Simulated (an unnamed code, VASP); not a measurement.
Al in VASP and in the unnamed code

```
Al
1.0
     0.00000    1.99133    1.99133
     1.99133    0.00000    1.99133
     1.99133    1.99133    0.00000
Al
1
Direct
  0.00000 0.00000 0.00000
```

Alike in both runs: functional LDA; k mesh 23 × 23 × 23; no spin polarisation.

The unnamed code relaxed the structure, and its values are those at the end. VASP's run is a single point on that final structure, the one shown.

|  | VASP | unnamed code |
| --- | --- | --- |
| version | VASP 6.6.1 | unnamed code |
| potentials or method | VASP PAW LDA potentials, release 64 (Al) | plane-wave PAW, scalar-relativistic |
| plane-wave cutoff (eV) | 520 | 420 |
| occupations | methfessel-paxton of order 1, width 0.1 eV | cold, width 0.1 eV |
| valence electrons in the cell | 3 | 3 |

The unnamed code gave:

* pressure (GPa): 0.0

Question: What did VASP give for the same quantities?

Answer: Pressure (GPa): 0.1.

LDA's correlation is that of Perdew and Zunger in VASP and of Perdew and Wang (1992) in the unnamed code.

How long it took:

|  | VASP | unnamed code |
| --- | --- | --- |
| wall time | not given | 5.7 s |
| run on | 1 core | 2 threads |
| processor | Intel Xeon 6975P-C | Intel Xeon at 2.3 GHz |
| launch command | `mpirun -np 1 vasp_std > vasp.out` | `dft run input.yaml --threads 2 --pin off --max-ram 4096MiB --backend cpu --events-out ev --progress --plain --runs-dir out` |

Each run was timed once on a shared host, so it is rough. The unnamed code's time covers its whole relaxation, of 6 steps. The unnamed code was a development build. These times show the scale of the cost.
